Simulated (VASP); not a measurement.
Write the native input for VASP 6.6.1 that does the following.

```
Task                   : single point
Functional             : PBEsol
Potentials or basis    : VASP PAW PBE potentials, release 64 (Cl)
Cutoff                 : 520 eV
k mesh                 : 8 × 8 × 4
Occupations            : gaussian, width 0.02 eV
Spin                   : no spin polarisation
Dipole correction      : no
Further INCAR settings : ALGO = Normal; EDIFF = 1e-06; NBANDS = 22
```

The structure of Cl lies in POSCAR:

```
Cl
1.0
    3.4696163343     -1.9409184807      0.0000000000
    3.4696163343      1.9409184807      0.0000000000
    0.0000000000      0.0000000000      7.9993058214
Cl
4
Direct
    0.8732164960      0.1267835040      0.1112270231
    0.6267835040      0.3732164960      0.6112270231
    0.1267835040      0.8732164960      0.8887729769
    0.3732164960      0.6267835040      0.3887729769
```

These files were run (other wordings do the same):

INCAR

```
PREC     = Accurate       # precision mode
ENCUT    = 520            # plane-wave cutoff, eV
EDIFF    = 1E-6           # SCF threshold, eV
ISMEAR   = 0              # smearing method
SIGMA    = 0.02           # smearing width, eV
LREAL    = F              # projectors in reciprocal space
LASPH    = T              # aspherical terms in the spheres
NELM     = 60             # most SCF steps
ALGO     = Normal         # electronic algorithm
ISIF     = 2              # what is computed and relaxed
LWAVE    = F              # write WAVECAR
LCHARG   = F              # write CHGCAR
GGA      = PS             # functional
NBANDS   = 22             # bands
```

KPOINTS

```
Automatic mesh
0
Gamma
  8 8 4
```

Potentials or basis: VASP PAW PBE potentials, release 64 (Cl).

Launch:

```bash
$ cat potpaw_PBE.64/Cl/POTCAR > POTCAR
$ mpirun -np 1 vasp_std > vasp.out
```

Results of the run:

- Pressure: -0.3 GPa
- Largest force: 0.145 eV/Å
- Band gap on the k mesh: 2.07 eV

Caveat: this functional lacks dispersion, which holds the molecules together, so the pressure and a relaxed volume are unreliable; the PAW data sets were made with another functional, which shifts forces and pressure a little.

It took 2.2 min on 1 thread of Intel Xeon 6975P-C, on a shared host, peak memory 0.26 GiB.
